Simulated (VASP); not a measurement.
**CsI: single point with r2SCAN**

Crystal: CsI.

```
Cs I
1.0
     0.00000    3.90508    3.90508
     3.90508    0.00000    3.90508
     3.90508    3.90508    0.00000
Cs I
1 1
Direct
  0.00000 0.00000 0.00000
  0.50000 0.50000 0.50000
```

```yaml
Program: VASP 6.6.1
Task: single point
Functional: r2SCAN
Potentials_or_basis: VASP PAW PBE potentials, release 64 (Cs_sv, I)
Cutoff: 550 eV
k_mesh: 6 × 6 × 6
Occupations: gaussian, width 0.05 eV
Spin: no spin polarisation
```

```json
{
 "Pressure": "-0.1 GPa",
 "Band gap on the k mesh": "4.44 eV"
}
```

Levels at points of the mesh, in eV from the valence-band top:
| k point | band 5 | band 6 | band 7 | band 8 | band 9 | band 10 | band 11 | band 12 |
| --- | --- | --- | --- | --- | --- | --- | --- | --- |
| (0.00, 0.00, 0.00) | -6.91 | 0.00 | 0.00 | 0.00 | 4.44 | 6.16 | 6.16 | 6.16 |
| (0.50, 0.00, 0.00) | -6.86 | -0.76 | -0.32 | -0.32 | 6.26 | 6.81 | 7.95 | 7.95 |
| (0.50, 0.50, 0.00) | -6.98 | -0.30 | -0.10 | -0.10 | 4.86 | 6.59 | 7.68 | 8.12 |

Wall time 2.6 min on 1 thread of Intel Xeon 8259CL (shared host), peak memory 0.29 GiB.

Caveat: the PAW data sets were made with another functional, which shifts forces and pressure a little; spin-orbit coupling is left out, which moves the levels of the heavy elements. A k mesh can miss the band edges.
